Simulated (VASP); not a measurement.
The system is SiSe4.

```
Si Se
1.0
     6.88396    0.00000    0.00000
     0.00000    6.88396    0.00000
     0.00000    0.00000    2.80228
Si Se
1 4
Direct
  0.00000 0.00000 0.00000
  0.83213 0.50000 0.50000
  0.16787 0.50000 0.50000
  0.50000 0.83213 0.50000
  0.50000 0.16787 0.50000
```

The cell was generated, and may not be a known phase.

| Property | Result |
| --- | --- |
| Program | VASP 6.6.1 |
| Task | relaxation of cell and atoms |
| Functional | PBE |
| Potentials or basis | VASP PAW PBE potentials, release 64 (Si, Se) |
| Cutoff | 600 eV |
| k mesh | 6 × 6 × 14 |
| Occupations | gaussian, width 0.1 eV |
| Spin | no spin polarisation |

At the start: pressure 0.1 GPa; volume 26.56 Å³/atom.

Question: How do energy, volume and symmetry change on relaxing?

Answer: Over 31 steps the energy falls by 36.5 meV/atom and the volume is 24.54 Å³/atom (-7.6 %); space group P4/mmm (No. 123, to 0.1 Å) before and after.

Step by step:
| step | energy change (eV) | largest force (eV/Å) | pressure (GPa) | volume (Å³) |
| --- | --- | --- | --- | --- |
| 1 | 0.0000 | 0.4881 | 0.06 | 132.80 |
| 2 | -0.0405 | 0.1176 | -0.84 | 132.98 |
| 3 | -0.0522 | 0.1333 | -1.16 | 133.04 |
| 4 | -0.0928 | 0.1482 | -1.68 | 133.14 |
| 5 | -0.1224 | 0.2604 | -2.09 | 133.25 |
| 6 | -0.1300 | 0.1169 | -2.02 | 133.23 |
| 7 | -0.1540 | 0.1911 | -0.77 | 129.47 |
| 8 | -0.1544 | 0.1840 | -0.93 | 129.91 |
| 9 | -0.1664 | 0.0680 | -0.41 | 128.53 |
| 10 | -0.1692 | 0.0268 | -0.02 | 127.56 |
| 11 | -0.1692 | 0.0316 | 0.00 | 127.51 |
| 12 | -0.1694 | 0.0340 | -0.02 | 127.47 |
| 13 | -0.1701 | 0.0418 | -0.08 | 127.36 |
| 14 | -0.1710 | 0.0564 | -0.21 | 127.13 |
| 15 | -0.1710 | 0.0824 | -0.47 | 126.66 |
| 16 | -0.1714 | 0.0683 | -0.32 | 126.93 |
| 17 | -0.1715 | 0.0687 | -0.32 | 126.90 |
| 18 | -0.1718 | 0.0697 | -0.32 | 126.80 |
| 19 | -0.1723 | 0.0722 | -0.32 | 126.61 |
| 20 | -0.1732 | 0.0763 | -0.32 | 126.24 |
| 21 | -0.1745 | 0.0840 | -0.32 | 125.49 |
| 22 | -0.1742 | 0.1053 | -0.27 | 123.98 |
| 23 | -0.1749 | 0.0914 | -0.31 | 124.80 |
| 24 | -0.1766 | 0.0856 | -0.21 | 124.27 |
| 25 | -0.1799 | 0.0776 | 0.14 | 122.71 |
| 26 | -0.1747 | 0.0371 | 1.05 | 119.62 |
| 27 | -0.1803 | 0.0738 | 0.30 | 122.12 |
| 28 | -0.1814 | 0.0514 | 0.20 | 122.29 |
| 29 | -0.1824 | 0.0014 | -0.02 | 122.73 |
| 30 | -0.1824 | 0.0064 | 0.01 | 122.66 |
| 31 | -0.1825 | 0.0062 | -0.02 | 122.70 |

Final structure:
```
Si Se
1.0
     6.79369    0.00000    0.00000
     0.00000    6.79369    0.00000
     0.00000    0.00000    2.65838
Si Se
1 4
Direct
  0.00000 0.00000 0.00000
  0.81066 0.50000 0.50000
  0.18934 0.50000 0.50000
  0.50000 0.81066 0.50000
  0.50000 0.18934 0.50000
```

Run time: the PBE cell relaxation behind this (5 atoms in its input) took 22 min of wall time on one MPI rank of Intel Xeon 6975P-C (Granite Rapids). Command: `mpirun -np 1 vasp_std > vasp.out`. The host was shared with other jobs, which can slow a run.
